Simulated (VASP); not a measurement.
# B9HN9 in VASP: further runs

The runs below take B9HN9 through single point, with PBE+D3(BJ).

Everything below comes from runs of VASP 6.6.1. Logs are shortened: lines on timing, memory, paths and dates and some standing lists are left out, and cuts for length are marked.

## 1. The cell of the first run

The cell holds a slab with vacuum, 19 atoms: a = 7.530 Å, b = 7.530 Å, c = 11.000 Å, α = 90.00°, β = 90.00°, γ = 120.00°.

## 2. Single point, PBE+D3(BJ), collinear spin

The input, INCAR:

```
SYSTEM = B9HN9
  PREC = Accurate
  ENCUT = 520
  EDIFF = 1E-6
  ISMEAR = 0
  SIGMA = 0.02
  LREAL = .False.
  LASPH = .True.
  NELM = 200
  ALGO = Normal
  ISIF = 2
  LWAVE = .False.
  LCHARG = .False.
  ISPIN = 2
  MAGMOM = 0 0 0 0 0 0 0 0 0 0 0 0 0 0 0 0 0 0 1
  LORBIT = 11
  GGA = PE
  IVDW = 12
  NBANDS = 56
  GGA_COMPAT = .False.
  NELMDL = -8
```

The input, KPOINTS:

```
regular mesh
0
Gamma
  2 2 1
  0 0 0
```

The input, POSCAR:

```
B9HN9
1.0
    7.5300000000      0.0000000000      0.0000000000
   -3.7650000000      6.5211710000      0.0000000000
    0.0000000000      0.0000000000     11.0000000000
B N H
9 9 1
Direct
    0.0015234401      0.0034048445      0.0870678624
    0.0019448117      0.3373613415      0.1098536676
    0.0015286202      0.6708825188      0.0870316946
    0.3352708984      0.0040125865      0.0885665015
    0.3358803606      0.3377506300      0.0870330931
    0.3358825933      0.6708818277      0.0870323339
    0.6684109760      0.0034048937      0.0870674685
    0.6683991375      0.3377506988      0.0870320818
    0.6686044551      0.6706796923      0.0834440218
    0.2240886561      0.1151926524      0.0887134386
    0.2267671486      0.4497584511      0.0893310969
    0.2240884811      0.7816477979      0.0886923242
    0.5576335410      0.1151928233      0.0887127870
    0.5575454920      0.4485619458      0.0836506952
    0.5575510538      0.7817395454      0.0836736452
    0.8895259825      0.1125224991      0.0894193731
    0.8895204957      0.4497587129      0.0893280164
    0.8907180439      0.7817397880      0.0836720208
    0.0020705123      0.3376311505      0.2352234773
```

Potentials or basis: VASP PAW PBE potentials, release 64 (B, N, H).

Command:

```console
$ cat potpaw_PBE.64/B/POTCAR potpaw_PBE.64/N/POTCAR potpaw_PBE.64/H/POTCAR > POTCAR
$ mpirun -np 1 vasp_std > vasp.out
```

OUTCAR:

```text
SYSTEM = B9HN9
   PREC = Accurate
   ENCUT = 520
   EDIFF = 1E-6
   ISMEAR = 0
   LREAL = .False.
   LASPH = .True.
   NELM = 200
   ISIF = 2
   ISPIN = 2
   LORBIT = 11
   GGA = PE
   IVDW = 12
   NELMDL = -8
 IVDW          = 12

 ion  position               nearest neighbor table
   1  0.002  0.003  0.087-  16 1.44  18 1.45  10 1.45
   2  0.002  0.337  0.110-  19 1.38  16 1.48  11 1.48  17 1.48
   3  0.002  0.671  0.087-  17 1.44  18 1.45  12 1.45
   4  0.335  0.004  0.089-  10 1.45  13 1.45  12 1.45
   5  0.336  0.338  0.087-  11 1.44  14 1.45  10 1.45
   6  0.336  0.671  0.087-  11 1.44  15 1.45  12 1.45
   7  0.668  0.003  0.087-  16 1.44  15 1.45  13 1.45
   8  0.668  0.338  0.087-  17 1.44  14 1.45  13 1.45
[... 8 lines left out ...]
  17  0.890  0.450  0.089-   8 1.44   3 1.44   2 1.48
  18  0.891  0.782  0.084-   1 1.45   3 1.45   9 1.45
  19  0.002  0.338  0.235-   2 1.38

  LATTYP: Found a hexagonal cell.
 ALAT       =     7.5300000000
 C/A-ratio  =     1.4608233732

  Lattice vectors:

 A1 = (   7.5300000000,   0.0000000000,   0.0000000000)
 A2 = (  -3.7650000000,   6.5211710000,   0.0000000000)
 A3 = (   0.0000000000,   0.0000000000,  11.0000000000)

Analysis of symmetry for initial positions (statically):
=====================================================================
 Subroutine PRICEL returns:
 Original cell was already a primitive cell.

 Routine SETGRP: Setting up the symmetry group for a
 hexagonal supercell.

 Subroutine GETGRP returns: Found  1 space group operations
 (whereof  1 operations were pure point group operations)
 out of a pool of 24 trial point group operations.

The static configuration has the point symmetry C_1 .

Analysis of symmetry for dynamics (positions and initial velocities):
=====================================================================
 Subroutine PRICEL returns:
 Original cell was already a primitive cell.

 Routine SETGRP: Setting up the symmetry group for a
 hexagonal supercell.

 Subroutine GETGRP returns: Found  1 space group operations
 (whereof  1 operations were pure point group operations)
 out of a pool of 24 trial point group operations.

The dynamic configuration has the point symmetry C_1 .

Analysis of structural, dynamic, and magnetic symmetry:
=====================================================================
 Subroutine PRICEL returns:
 Original cell was already a primitive cell.

 Routine SETGRP: Setting up the symmetry group for a
 hexagonal supercell.

 Subroutine GETGRP returns: Found  1 space group operations
 (whereof  1 operations were pure point group operations)
 out of a pool of 24 trial point group operations.

The overall configuration has the point symmetry C_1 .

 Subroutine INISYM returns: Found  1 space group operations
 (whereof  1 operations are pure point group operations),
 and found     1 'primitive' translations

----------------------------------------------------------------------------------------

                                     Primitive cell

  volume of cell :     540.1486

  direct lattice vectors                    reciprocal lattice vectors
     7.530000000  0.000000000  0.000000000     0.132802125  0.076673346  0.000000000
    -3.765000000  6.521171000  0.000000000     0.000000000  0.153346692  0.000000000
     0.000000000  0.000000000 11.000000000     0.000000000  0.000000000  0.090909091

  length of vectors
     7.530000000  7.529999748 11.000000000     0.153346687  0.153346692  0.090909091

  position of ions in fractional coordinates (direct lattice)
     0.001523440  0.003404844  0.087067862
     0.001944812  0.337361341  0.109853668
     0.001528620  0.670882519  0.087031695
     0.335270898  0.004012586  0.088566501
     0.335880361  0.337750630  0.087033093
     0.335882593  0.670881828  0.087032334
[... 11 lines left out ...]
     0.890718044  0.781739788  0.083672021
     0.002070512  0.337631151  0.235223477

  ion indices of the primitive-cell ions
   primitive index   ion index
                 1           1
                 2           2
                 3           3
                 4           4
                 5           5
                 6           6
[... 11 lines left out ...]
                18          18
                19          19

----------------------------------------------------------------------------------------

 KPOINTS: regular mesh

Automatic generation of k-mesh.
 Grid dimensions read from file:
 generate k-points for:    2    2    1

 Generating k-lattice:

  Cartesian coordinates                     Fractional coordinates (reciprocal lattice)
     0.066401062  0.038336673  0.000000000     0.500000000  0.000000000  0.000000000
     0.000000000  0.076673346  0.000000000     0.000000000  0.500000000  0.000000000
     0.000000000  0.000000000  0.090909091     0.000000000  0.000000000  1.000000000

  Length of vectors
     0.076673343  0.076673346  0.090909091

  Shift w.r.t. Gamma in fractional coordinates (k-lattice)
     0.000000000  0.000000000  0.000000000

 Subroutine IBZKPT returns following result:
 ===========================================

 Found      4 irreducible k-points:

 Following reciprocal coordinates:
            Coordinates               Weight
  0.000000  0.000000  0.000000      1.000000
  0.500000 -0.000000  0.000000      1.000000
  0.000000  0.500000  0.000000      1.000000
  0.500000  0.500000  0.000000      1.000000
   k-points           NKPTS =      4   k-points in BZ     NKDIM =      4   number of bands    NBANDS=     56
   number of dos      NEDOS =    301   number of ions     NIONS =     19
   total plane-waves  NPLWV = 263424
   dimension x,y,z NGX =    56 NGY =   56 NGZ =   84
   dimension x,y,z NGXF=   112 NGYF=  112 NGZF=  168
   ions per type =               9   9   1
   NGX,Y,Z   is equivalent  to a cutoff of  12.36, 12.36, 12.70 a.u.
   NGXF,Y,Z  is equivalent  to a cutoff of  24.73, 24.73, 25.39 a.u.
 SYSTEM =  B9HN9
   PREC   = accura    normal or accurate (medium, high low for compatibility)
   ISTART =      0    job   : 0-new  1-cont  2-samecut
   ICHARG =      2    charge: 1-file 2-atom 10-const
   ISPIN  =      2    spin polarized calculation?
   LNONCOLLINEAR =      F non collinear calculations
   LSORBIT =      F    spin-orbit coupling
   LASPH  =      T    aspherical Exc in radial PAW
   ENCUT  =  520.0 eV  38.22 Ry    6.18 a.u.  14.00 14.00 20.45*2*pi/ulx,y,z
   NELM   =    200;   NELMIN=  2; NELMDL= -8     # of ELM steps
   EDIFF  = 0.1E-05   stopping-criterion for ELM
   LREAL  =      F    real-space projection
   EDIFFG = 0.1E-04   stopping-criterion for IOM
   NSW    =      0    number of steps for IOM
   IBRION =     -1    ionic relax: 0-MD 1-quasi-New 2-CG
   NFREE  =      0    steps in history (QN), initial steepest desc. (CG)
   ISIF   =      2    stress and relaxation
   ISYM   =      2    0-nonsym 1-usesym 2-fastsym
   POTIM  = 0.5000    time-step for ionic-motion
   TEBEG  =    0.0;   TEEND  =   0.0 temperature during run
   PSTRESS=    0.0 pullay stress
   NELECT =      73.0000    total number of electrons
   NUPDOWN=      -1.0000    fix difference up-down
   EMIN   =  10.00;   EMAX   =-10.00  energy-range for DOS
   EFERMI =   0.00;   METHOD = LEGACY
   ISMEAR =     0;   SIGMA  =   0.02  broadening in eV -4-tet -1-fermi 0-gaus
   EFERMI_NEDOS =   21; number of points for ismear=-14 and -15
   IALGO  =     38    algorithm
   IMIX   =      4    mixing-type and parameters
     AMIX     =   0.40;   BMIX     =  1.00
     AMIX_MAG =   1.60;   BMIX_MAG =  1.00
  volume/ion in A,a.u.               =      28.43       191.85
  Fermi-wavevector in a.u.,A,eV,Ry     =   0.840127  1.587609  9.603163  0.705813
  Thomas-Fermi vector in A             =   1.954458
   LORBIT       =     11    0 simple, 1 ext, 2 COOP (PROOUT), +10 PAW based schemes
   GGA     = PE    functional components
   LHFCALC =     F    Hartree Fock is set to
   AEXX    =    0.0000 exact exchange contribution
   IVDW    =    12    specifies the selected vdW correction
   LEPSILON=     F    determine dielectric tensor
   LRPA    =     F    only Hartree local field effects (RPA)
 spin polarized calculation
 Gauss-broadening in eV      SIGMA  =   0.02
  energy-cutoff  :      520.00
  volume of cell :      540.15
 maximum number of plane-waves:     14526
   NGX = 29   NGY = 29   NGZ = 41

 number of electron      72.9999986 magnetization       0.9999999

 Free energy of the ion-electron system (eV)
  ---------------------------------------------------
  ext. energy  EPLUGINS =         0.00000000
  ---------------------------------------------------
  free energy    TOTEN  =      -159.49860003 eV

  energy without entropy =     -159.49860003  energy(sigma->0) =     -159.49860003

 E-fermi :  -2.8946     XC(G=0):  -3.8996

 val. band max:       -2.9891445635   @ k =   0.0000   0.5000   0.0000
 cond. band min:      -2.1938932718   @ k =   0.0000   0.0000   0.0000
 fundamental gap:      0.7952512917
 Fermi energy:        -2.8946247367

 spin component 1

 k-point     1 :       0.0000    0.0000    0.0000
  band No.  band energies     occupation
      1     -21.0398      1.00000
      2     -19.1261      1.00000
      3     -19.1258      1.00000
      4     -19.1245      1.00000
      5     -19.0972      1.00000
      6     -19.0972      1.00000
[... 40 lines left out ...]
     47       3.6282      0.00000
     48       4.3614      0.00000
[... 151 lines left out ...]
     47       3.7073      0.00000
     48       3.9332      0.00000
 Fermi energy:        -2.8946247367

 spin component 2

 k-point     1 :       0.0000    0.0000    0.0000
  band No.  band energies     occupation
      1     -20.9831      1.00000
      2     -19.0911      1.00000
      3     -19.0873      1.00000
      4     -19.0872      1.00000
      5     -19.0108      1.00000
      6     -19.0108      1.00000
[... 40 lines left out ...]
     47       3.7225      0.00000
     48       4.5060      0.00000
[... 151 lines left out ...]
     47       3.8157      0.00000
     48       4.0961      0.00000
 [bands above 48 left out]

------------------------ aborting loop because EDIFF is reached ----------------------------------------

 Edisp (eV)   -1.45059

 E8    (eV) :    -0.4581

  FORCE on cell =-STRESS in cart. coord.  units (eV):
  Direction    XX          YY          ZZ          XY          YZ          ZX
  --------------------------------------------------------------------------------------
  -------------------------------------------------------------------------------------
  Total       1.42090     1.41846    -0.22631     0.00001    -0.00252     0.00015
  in kB       4.21463     4.20741    -0.67129     0.00004    -0.00747     0.00045
  external pressure =        2.58 kB  Pullay stress =        0.00 kB

 VOLUME and BASIS-vectors are now :
 -----------------------------------------------------------------------------
  energy-cutoff  :      520.00
  volume of cell :      540.15
      direct lattice vectors                 reciprocal lattice vectors
     7.530000000  0.000000000  0.000000000     0.132802125  0.076673346  0.000000000
    -3.765000000  6.521171000  0.000000000     0.000000000  0.153346692  0.000000000
     0.000000000  0.000000000 11.000000000     0.000000000  0.000000000  0.090909091

 POSITION                                       TOTAL-FORCE (eV/Angst)
 -----------------------------------------------------------------------------------
     -0.00135      0.02220      0.95775        -0.004514     -0.005989     -0.001924
     -1.25552      2.19999      1.20839         0.000062     -0.000139      0.004607
     -2.51436      4.37494      0.95735        -0.008869     -0.001355     -0.003268
      2.50948      0.02617      0.97423         0.000076     -0.000189     -0.000686
      1.25755      2.20253      0.95736         0.002996      0.008249     -0.002468
      0.00333      4.37494      0.95736         0.009020     -0.001273     -0.003113
[... 11 lines left out ...]
      3.76386      5.09786      0.92039         0.002083      0.000782      0.001901
     -1.25559      2.20175      2.58746         0.000125     -0.001588     -0.000740
 -----------------------------------------------------------------------------------
    total drift:                               -0.000726      0.000421      0.000245

  FREE ENERGIE OF THE ION-ELECTRON SYSTEM (eV)
  ---------------------------------------------------
  free  energy   TOTEN  =      -160.9491861596 eV

  energy  without entropy=     -160.9491861596  energy(sigma->0) =     -160.94918616

 total charge

# of ion       s       p       d       tot
------------------------------------------
    1        0.743   1.427   0.000   2.170
    2        0.711   1.431   0.000   2.142
    3        0.743   1.427   0.000   2.170
    4        0.741   1.417   0.000   2.157
    5        0.743   1.427   0.000   2.170
    6        0.743   1.427   0.000   2.170
[... 11 lines left out ...]
   18        1.225   2.792   0.000   4.018
   19        0.491   0.012   0.000   0.503
--------------------------------------------------
tot         18.180  37.861   0.000  56.041

 magnetization (x)

# of ion       s       p       d       tot
------------------------------------------
    1       -0.001  -0.001   0.000  -0.002
    2       -0.006   0.003   0.000  -0.003
    3       -0.001  -0.001   0.000  -0.002
    4       -0.000   0.000   0.000  -0.000
    5       -0.001  -0.001   0.000  -0.002
    6       -0.001  -0.001   0.000  -0.002
[... 11 lines left out ...]
   18        0.000   0.006   0.000   0.007
   19        0.221  -0.000   0.000   0.221
--------------------------------------------------
tot          0.229   0.368   0.000   0.597
```

Run time: 6.5 min. Hardware: 1 thread of Oxide Virtual Turin-like, shared host; peak memory 0.82 GiB.

Results:

- Free energy: -160.9492 eV
- Largest force: 0.010 eV/Å
- Band gap on the k mesh: 0.80 eV (least direct gap 0.97 eV)
- Net moment: 1.00 μB per cell
- Site moments: B -0.00, +0.00 (each value once); N +0.02, +0.10, +0.01 (each value once); H +0.22 μB
- Valence electrons inside the program's atomic spheres: B 2.17, 2.14, 2.16 (each value once); N 4.01, 3.99, 4.02 (each value once); H 0.50
- Dispersion energy per atom: -0.076 eV

Forces in eV/Å, atoms in the order of the input:
```
B   -0.005 -0.006 -0.002
B    0.000  0.000  0.005
B   -0.009 -0.001 -0.003
B    0.000  0.000 -0.001
B    0.003  0.008 -0.002
B    0.009 -0.001 -0.003
B    0.005 -0.006 -0.002
B   -0.003  0.008 -0.003
B    0.000  0.000 -0.004
N    0.000  0.000  0.000
N    0.000  0.001  0.003
N    0.000  0.001  0.001
N    0.000  0.000  0.000
N    0.000 -0.002  0.002
N   -0.002  0.000  0.002
N    0.000  0.000  0.002
N   -0.001  0.001  0.004
N    0.002  0.001  0.002
H    0.000 -0.002 -0.001
```

Caveat: the k points lie up to 0.48 Å⁻¹ apart; there is no dipole correction, which matters where the two faces differ.

## 3. Single point, PBE+D3(BJ), collinear spin

The input, INCAR:

```
ALGO = Normal
EDIFF = 1E-6
ENCUT = 520
GGA = PE
GGA_COMPAT = F
ISIF = 2
ISMEAR = 0
ISPIN = 2
IVDW = 12
LASPH = T
LCHARG = F
LORBIT = 11
LREAL = F
LWAVE = F
MAGMOM = 0 0 0 0 0 0 0 0 0 0 0.08 0 0 0 0 0.08 0.08 0 0.24
NBANDS = 56
NELM = 200
NELMDL = -8
PREC = Accurate
SIGMA = 0.02
```

The input, KPOINTS:

```
k-points
0
Gamma
  2 2 1
```

The input, POSCAR:

```
B9HN9
1.0
    7.5300000000      0.0000000000      0.0000000000
   -3.7650000000      6.5211710000      0.0000000000
    0.0000000000      0.0000000000     11.0000000000
B N H
9 9 1
Direct
    0.0015234377      0.0034049099      0.0870678182
    0.0019448144      0.3373613420      0.1098536364
    0.0015286719      0.6708825762      0.0870317273
    0.3352708533      0.0040126229      0.0885665455
    0.3358803911      0.3377506893      0.0870330909
    0.3358826046      0.6708818094      0.0870323636
    0.6684109543      0.0034049099      0.0870674545
    0.6683991162      0.3377506893      0.0870320909
    0.6686045239      0.6706796985      0.0834440000
    0.2240886249      0.1151926548      0.0887134545
    0.2267671583      0.4497584866      0.0893310909
    0.2240884445      0.7816478053      0.0886923636
    0.5576335887      0.1151928082      0.0887128182
    0.5575455030      0.4485619224      0.0836507273
    0.5575510282      0.7817395066      0.0836736364
    0.8895258891      0.1125224289      0.0894193636
    0.8895204886      0.4497586400      0.0893280000
    0.8907181138      0.7817398133      0.0836720000
    0.0020705195      0.3376310788      0.2352234545
```

Potentials or basis: VASP PAW PBE potentials, release 64 (B, N, H).

Command:

```console
$ cat potpaw_PBE.64/B/POTCAR potpaw_PBE.64/N/POTCAR potpaw_PBE.64/H/POTCAR > POTCAR
$ mpirun -np 1 vasp_std > vasp.out
```

Wall time 6.6 min (1 thread of Oxide Virtual Turin-like, shared host); peak memory 0.82 GiB.

The run converged. Its results:

| Item | Value |
| --- | --- |
| Free energy | -160.9492 eV |
| Largest force | 0.010 eV/Å |
| Band gap on the k mesh | 0.80 eV (least direct gap 0.97 eV) |
| Net moment | 1.00 μB per cell |
| Site moments | B -0.00, +0.00 (each value once); N +0.02, +0.10, +0.01 (each value once); H +0.22 μB |
| Valence electrons inside the program's atomic spheres | B 2.17, 2.14, 2.16 (each value once); N 4.01, 3.99, 4.02 (each value once); H 0.50 |
| Dispersion energy per atom | -0.076 eV |

Forces in eV/Å, atoms in the order of the input:
```
B   -0.005 -0.006 -0.002
B    0.000  0.000  0.005
B   -0.009 -0.001 -0.003
B    0.000  0.000 -0.001
B    0.003  0.008 -0.002
B    0.009 -0.001 -0.003
B    0.005 -0.006 -0.002
B   -0.003  0.008 -0.003
B    0.000  0.000 -0.004
N    0.000  0.000  0.000
N    0.000  0.001  0.003
N    0.000  0.001  0.001
N    0.000  0.000  0.000
N    0.000 -0.002  0.002
N   -0.002  0.000  0.002
N    0.000  0.000  0.002
N   -0.001  0.001  0.004
N    0.002  0.001  0.002
H    0.000 -0.002 -0.001
```

Levels at points of the mesh, in eV from the valence-band top:
Spin up:
| k point | band 35 | band 36 | band 37 | band 38 | band 39 | band 40 |
| --- | --- | --- | --- | --- | --- | --- |
| (0.00, 0.00, 0.00) | -0.47 | -0.47 | -0.29 | 4.25 | 4.28 | 4.87 |
| (0.50, 0.00, 0.00) | -1.48 | -1.37 | 0.00 | 4.47 | 5.04 | 5.05 |
| (0.00, 0.50, 0.00) | -1.48 | -1.37 | 0.00 | 4.47 | 5.04 | 5.05 |
| (0.50, 0.50, 0.00) | -1.48 | -1.37 | 0.00 | 4.47 | 5.04 | 5.05 |
Spin down:
| k point | band 33 | band 34 | band 35 | band 36 | band 37 | band 38 | band 39 | band 40 |
| --- | --- | --- | --- | --- | --- | --- | --- | --- |
| (0.00, 0.00, 0.00) | -1.70 | -1.70 | -0.32 | -0.32 | 0.80 | 4.29 | 4.34 | 5.01 |
| (0.50, 0.00, 0.00) | -1.45 | -1.40 | -1.33 | -1.23 | 0.97 | 4.50 | 5.07 | 5.09 |
| (0.00, 0.50, 0.00) | -1.45 | -1.40 | -1.33 | -1.23 | 0.97 | 4.50 | 5.07 | 5.09 |
| (0.50, 0.50, 0.00) | -1.45 | -1.40 | -1.33 | -1.23 | 0.97 | 4.50 | 5.07 | 5.09 |

Caveat: the k points lie up to 0.48 Å⁻¹ apart; there is no dipole correction, which matters where the two faces differ.
